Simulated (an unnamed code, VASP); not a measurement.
Two plane-wave programs on PbSe

```
Pb Se
1.0
     0.00000    2.85252    2.85252
     2.85252    0.00000    2.85252
     2.85252    2.85252    0.00000
Pb Se
1 1
Direct
  0.00000 0.00000 0.00000
  0.50000 0.50000 0.50000
```

Alike in both runs: task relaxation of cell and atoms; functional PBE; k mesh 10 × 10 × 10; occupations fermi-dirac, width 0.03 eV; no spin polarisation.

|  | VASP | unnamed code |
| --- | --- | --- |
| version | VASP 6.6.1 | unnamed code |
| potentials or method | VASP PAW PBE potentials, release 64 (Pb_d, Se) | PAW with the unnamed code's default frozen-core files, scalar-relativistic |
| plane-wave cutoff (eV) | 600 | 420 |
| valence electrons in the cell | 20 | 30 |

VASP gave:

| Item | Value |
| --- | --- |
| relaxed volume (Å³/atom) | 30.03 |
| relaxed cell length with the largest relative difference (Å) | 4.396 |

Question: Which values does the unnamed code return?

Answer: Relaxed volume (Å³/atom): 30.02; relaxed cell length with the largest relative difference (Å): 4.395.

VASP's potentials hold 20 valence electrons a cell and the unnamed code's 30, so a difference there can come from the potentials and not from the codes.

Neither program's run includes spin-orbit coupling. Noted on VASP's run: the volume moved by over 15 %.

Cost of the runs:

- unnamed code: 13 s of wall time on 1 thread (processor not recorded), started by `dft run input.yaml --threads 1 --pin off --max-ram 2048MiB --backend cpu --events-out ev --progress --plain --runs-dir out`.

Each time is that of a single run on a host shared with other jobs, which can slow it. The unnamed code's time covers its whole relaxation, of 6 steps. The unnamed code was a development build.
